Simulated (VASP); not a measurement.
# Ni (Fm-3m) in VASP: single point with PBE

Aim: the single point of Ni with PBE.

Everything below comes from runs of VASP 6.6.1. Logs are shortened: lines on timing, memory, paths and dates and some standing lists are left out, and cuts for length are marked.

## 1. The cell of the first run

Symmetry: Fm-3m, No. 225, cubic system. Conventional cell: a = 3.536 Å, b = 3.536 Å, c = 3.536 Å, α = 90.00°, β = 90.00°, γ = 90.00°. Within 3.3 Å of Ni (site symmetry m-3m) lie 12 Ni at 2.50 Å.

## 2. Single point, PBE, collinear spin, ferromagnetic start

INCAR reads:

```
PREC = Accurate
ENCUT = 520
EDIFF = 1E-6
ISMEAR = 0
SIGMA = 0.1
LREAL = False
LASPH = True
NELM = 150
ALGO = Normal
ISIF = 2
LWAVE = False
LCHARG = False
ISPIN = 2
MAGMOM = 2 2
LORBIT = 11
LMAXMIX = 4
GGA = PE
NBANDS = 21
ISYM = 0
```

KPOINTS reads:

```
Automatic mesh
0
Gamma
  7 13 13
```

POSCAR reads:

```
Ni
1.0
    0.0000000000      3.5359000000      3.5359000000
    1.7679500000      0.0000000000      1.7679500000
    1.7679500000      1.7679500000      0.0000000000
Ni
2
Direct
    0.0000000000      0.0000000000      0.0000000000
    0.5000000000      0.0000000000      0.0000000000
```

Potentials or basis: VASP PAW PBE potentials, release 64 (Ni).

Command:

```console
$ cat potpaw_PBE.64/Ni/POTCAR > POTCAR
$ mpirun -np 1 vasp_std > vasp.out
```

OUTCAR:

```text
PREC = Accurate
   ENCUT = 520
   EDIFF = 1E-6
   ISMEAR = 0
   LREAL = False
   LASPH = True
   NELM = 150
   ISIF = 2
   ISPIN = 2
   LORBIT = 11
   GGA = PE
   ISYM = 0

 ion  position               nearest neighbor table
   1  0.000  0.000  0.000-   2 2.50   2 2.50   2 2.50   2 2.50   2 2.50   2 2.50
   2  0.500  0.000  0.000-   1 2.50   1 2.50   1 2.50   1 2.50   1 2.50   1 2.50

IMPORTANT INFORMATION: All symmetrisations will be switched off!
NOSYMM: (Re-)initialisation of all symmetry stuff for point group C_1.

----------------------------------------------------------------------------------------

                                     Primitive cell

  volume of cell :      22.1040

  direct lattice vectors                    reciprocal lattice vectors
     0.000000000  3.535900000  3.535900000    -0.141406714  0.141406714  0.141406714
     1.767950000  0.000000000  1.767950000     0.282813428 -0.282813428  0.282813428
     1.767950000  1.767950000  0.000000000     0.282813428  0.282813428 -0.282813428

  length of vectors
     5.000517735  2.500258868  2.500258868     0.244923613  0.489847226  0.489847226

  position of ions in fractional coordinates (direct lattice)
     0.000000000  0.000000000  0.000000000
     0.500000000  0.000000000  0.000000000

  ion indices of the primitive-cell ions
   primitive index   ion index
                 1           1
                 2           2

----------------------------------------------------------------------------------------

 KPOINTS: Automatic mesh

Automatic generation of k-mesh.
 Grid dimensions read from file:
 generate k-points for:    7   13   13

 Generating k-lattice:

  Cartesian coordinates                     Fractional coordinates (reciprocal lattice)
    -0.020200959  0.020200959  0.020200959     0.142857143  0.000000000  0.000000000
     0.021754879 -0.021754879  0.021754879     0.000000000  0.076923077  0.000000000
     0.021754879  0.021754879 -0.021754879     0.000000000  0.000000000  0.076923077

  Length of vectors
     0.034989088  0.037680556  0.037680556

  Shift w.r.t. Gamma in fractional coordinates (k-lattice)
     0.000000000  0.000000000  0.000000000

 -----------------------------------------------------------------------------
|                                                                             |
|           W    W    AA    RRRRR   N    N  II  N    N   GGGG   !!!           |
|           W    W   A  A   R    R  NN   N  II  NN   N  G    G  !!!           |
[... 84 lines left out ...]
   EFERMI_NEDOS =   21; number of points for ismear=-14 and -15
   IALGO  =     38    algorithm
   IMIX   =      4    mixing-type and parameters
     AMIX     =   0.40;   BMIX     =  1.00
     AMIX_MAG =   1.60;   BMIX_MAG =  1.00
  volume/ion in A,a.u.               =      11.05        74.58
  Fermi-wavevector in a.u.,A,eV,Ry     =   1.583415  2.992221 34.112584  2.507204
  Thomas-Fermi vector in A             =   2.683189
   LORBIT       =     11    0 simple, 1 ext, 2 COOP (PROOUT), +10 PAW based schemes
   GGA     = PE    functional components
   LHFCALC =     F    Hartree Fock is set to
   AEXX    =    0.0000 exact exchange contribution
   IVDW    =     0    specifies the selected vdW correction
   LEPSILON=     F    determine dielectric tensor
   LRPA    =     F    only Hartree local field effects (RPA)
 spin polarized calculation
 Gauss-broadening in eV      SIGMA  =   0.10
  energy-cutoff  :      520.00
  volume of cell :       22.10
 maximum number of plane-waves:       609
 NGX is ok and might be reduce to    40

 number of electron      20.0000019 magnetization       1.2254705

 Free energy of the ion-electron system (eV)
  ---------------------------------------------------
  ext. energy  EPLUGINS =         0.00000000
  ---------------------------------------------------
  free energy    TOTEN  =       -10.94797571 eV

  energy without entropy =      -10.93034268  energy(sigma->0) =      -10.93915920

 E-fermi :   9.1610     XC(G=0): -13.1629

 val. band max:        9.1607846238   @ k =   0.4286  -0.2308   0.1538
 cond. band min:       9.1627874783   @ k =  -0.2857   0.2308   0.3846
 fundamental gap:      0.0020028545
 Fermi energy:         9.1609620152

 spin component 1

 k-point     1 :       0.0000    0.0000    0.0000
  band No.  band energies     occupation
      1       0.2549      1.00000
      2       4.4096      1.00000
      3       6.7681      1.00000
      4       6.7691      1.00000
      5       6.7706      1.00000
      6       6.7906      1.00000
[... 565 lines left out ...]
     20      35.6435      0.00000
     21      36.1587      0.00000

 [... further k-points ...]

 spin component 2

 k-point     1 :       0.0000    0.0000    0.0000
  band No.  band energies     occupation
      1       0.2183      1.00000
      2       4.8360      1.00000
      3       7.3956      1.00000
      4       7.3964      1.00000
      5       7.5099      1.00000
      6       7.5100      1.00000
[... 565 lines left out ...]
     20      35.7117      0.00000
     21      36.2638      0.00000

 [... further k-points ...]
[... 5 lines left out ...]
  --------------------------------------------------------------------------------------
  -------------------------------------------------------------------------------------
  Total       -0.4298040     -0.4202443     -0.4202506      0.0029195      0.0095872      0.0029210
  in kB      -31.1538028    -30.4608799    -30.4613390      0.2116140      0.6949179      0.2117240
  external PRESSURE =     -30.6920072 kB  Pullay stress =       0.0000000 kB

 VOLUME and BASIS-vectors are now :
 -----------------------------------------------------------------------------
  energy-cutoff  :      520.00
  volume of cell :       22.10
      direct lattice vectors                 reciprocal lattice vectors
     0.000000000  3.535900000  3.535900000    -0.141406714  0.141406714  0.141406714
     1.767950000  0.000000000  1.767950000     0.282813428 -0.282813428  0.282813428
     1.767950000  1.767950000  0.000000000     0.282813428  0.282813428 -0.282813428

 POSITION                                       TOTAL-FORCE (eV/Angst)
 -----------------------------------------------------------------------------------
      0.00000      0.00000      0.00000         0.000000     -0.000000      0.000000
      0.00000      1.76795      1.76795        -0.000000      0.000000     -0.000000
 -----------------------------------------------------------------------------------
    total drift:                               -0.000000      0.000000     -0.000001

  FREE ENERGIE OF THE ION-ELECTRON SYSTEM (eV)
  ---------------------------------------------------
  free  energy   TOTEN  =       -10.9479757061 eV

  energy  without entropy=      -10.9303426849  energy(sigma->0) =      -10.93915920

 total charge

# of ion       s       p       d       tot
------------------------------------------
    1        0.490   0.484   8.308   9.283
    2        0.490   0.484   8.308   9.282
--------------------------------------------------
tot          0.980   0.968  16.617  18.565

 magnetization (x)

# of ion       s       p       d       tot
------------------------------------------
    1       -0.007  -0.024   0.657   0.626
    2       -0.007  -0.024   0.657   0.626
--------------------------------------------------
tot         -0.013  -0.049   1.314   1.252
```

OSZICAR:

```text
N       E                     dE             d eps       ncg     rms          rms(c)
DAV:   1     0.979668655870E+02    0.97967E+02   -0.88356E+03 54004   0.136E+03
DAV:   2    -0.673087167490E+01   -0.10470E+03   -0.96261E+02 50883   0.234E+02
DAV:   3    -0.125738187298E+02   -0.58429E+01   -0.56576E+01 56683   0.638E+01
DAV:   4    -0.126512487413E+02   -0.77430E-01   -0.77364E-01 56594   0.682E+00
DAV:   5    -0.126535804758E+02   -0.23317E-02   -0.23316E-02 57018   0.117E+00    0.155E+01
DAV:   6    -0.116947846029E+02    0.95880E+00   -0.83804E+00 58921   0.596E+01    0.939E+00
DAV:   7    -0.109771183020E+02    0.71767E+00   -0.18269E+00 58225   0.251E+01    0.243E+00
DAV:   8    -0.109550754763E+02    0.22043E-01   -0.13824E-02 69314   0.136E+00    0.129E+00
DAV:   9    -0.109511304608E+02    0.39450E-02   -0.62052E-03 75265   0.139E+00    0.740E-01
DAV:  10    -0.109525488781E+02   -0.14184E-02   -0.35507E-02 66644   0.332E+00    0.104E+00
DAV:  11    -0.109479371445E+02    0.46117E-02   -0.14471E-02 66845   0.217E+00    0.763E-02
DAV:  12    -0.109479829444E+02   -0.45800E-04   -0.15551E-04 60235   0.120E-01    0.275E-02
DAV:  13    -0.109479752597E+02    0.76846E-05   -0.41662E-06 73227   0.261E-02    0.187E-02
DAV:  14    -0.109479757061E+02   -0.44637E-06   -0.12306E-06 40891   0.121E-02
   1 F= -.10947976E+02 E0= -.10939159E+02  d E =-.176330E-01  mag=     1.2257
```

Run time: 7 min. Hardware: 1 thread of AMD EPYC 9R45 (Zen 5), shared host; peak memory 0.42 GiB.

What came out:

```yaml
Free_energy: -10.9480 eV
Pressure: -3.1 GPa
Net_moment: 1.23 μB per cell
Site_moments: Ni +0.63 μB
Valence_electrons_inside_the_program's_atomic_spheres: Ni 9.28
```

Caveat: the cell stands under tension.
